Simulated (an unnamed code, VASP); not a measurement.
**Two plane-wave programs on Y**

```
Y
1.0
     3.54823    0.00000    0.00000
    -1.77411    3.07285    0.00000
     0.00000    0.00000    5.49398
Y
2
Direct
  0.33333 0.66667 0.25000
  0.66667 0.33333 0.75000
```

Alike in both runs: functional LDA; k mesh 12 × 12 × 6; occupations gaussian, width 0.1 eV; no spin polarisation.

The unnamed code relaxed the structure, and its values are those at the end. VASP's run is a single point on that final structure, the one shown.

```csv
,VASP,unnamed code
version,VASP 6.6.1,unnamed code
potentials or method,"VASP PAW LDA potentials, release 64 (Y_sv)","scalar-relativistic, plane waves, PAW"
plane-wave cutoff (eV),520,420
valence electrons in the cell,22,22
```

|  | VASP | unnamed code | unnamed code less VASP |
| --- | --- | --- | --- |
| gap on the k mesh at the Fermi level (eV) | none | none | - |
| pressure (GPa) | -0.1 | 0.0 | +0.14 |

The unnamed code warns that its potentials were made for another functional, while VASP's fit it. LDA's correlation is that of Perdew and Zunger in VASP and of Perdew and Wang (1992) in the unnamed code. A gap of «none» marks a metal or a gap that the smearing closes.

Time and hardware:

|  | unnamed code | VASP |
| --- | --- | --- |
| wall time | 5.3 s | not given |
| run on | 4 threads | 1 core |
| processor | Arm Neoverse V2 | virtual AMD Turin |
| launch command | `dft run input.yaml --threads 4 --pin off --max-ram 10240MiB --backend cpu --events-out ev --progress --plain --runs-dir out` | `mpirun -np 1 vasp_std > vasp.out` |

Each time is that of a single run on a host shared with other jobs, which can slow it. The unnamed code's time covers its whole relaxation, of 6 steps. The unnamed code was a development build. These times show the scale of the cost.
